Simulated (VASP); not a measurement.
A run of VASP 6.6.1 is set up as follows.

INCAR

```
SYSTEM = ZnS
ALGO = Normal ; EDIFF = 1E-6
ENCUT = 500 ; GGA = PE
GGA_COMPAT = .FALSE. ; ISIF = 2
ISMEAR = 0 ; LASPH = .TRUE.
LCHARG = .FALSE. ; LREAL = .FALSE.
LWAVE = .FALSE. ; NBANDS = 26
NELM = 120 ; PREC = Accurate
SIGMA = 0.05
```

Contents of KPOINTS:

```
k-points
0
G
  12 12 4
  0 0 0
```

The input POSCAR:

```
ZnS
1.0
    3.5378535486      0.0000000000      0.0000000000
   -1.7689267743      3.0638710479      0.0000000000
    0.0000000000      0.0000000000      6.8097599765
Zn S
2 2
Direct
    0.3333333333      0.6666666667      0.0052197901
    0.6666666667      0.3333333333      0.5052197901
    0.3333333333      0.6666666667      0.3797802099
    0.6666666667      0.3333333333      0.8797802099
```

Potentials or basis: VASP PAW PBE potentials, release 64 (Zn, S).

The run is started by

```bash
$ cat potpaw_PBE.64/Zn/POTCAR potpaw_PBE.64/S/POTCAR > POTCAR
$ mpirun -np 1 vasp_std > vasp.out
```

Question: What does it give for the largest force?

Answer: 0.952 eV/Å.

Question: Predict the pressure.

Answer: 11.0 GPa.

Stress tensor (GPa, compression positive):
```
18.75  0.00  0.00
 0.00 18.75  0.00
 0.00  0.00 -4.54
```

Caveat: the stress differs along the axes, from -5 to 19 GPa.

Cost: the PBE single point behind this (4 atoms in its input) took 1.9 min of wall time on one MPI rank of Intel Xeon 8481C. The host was shared with other jobs, which can slow a run.
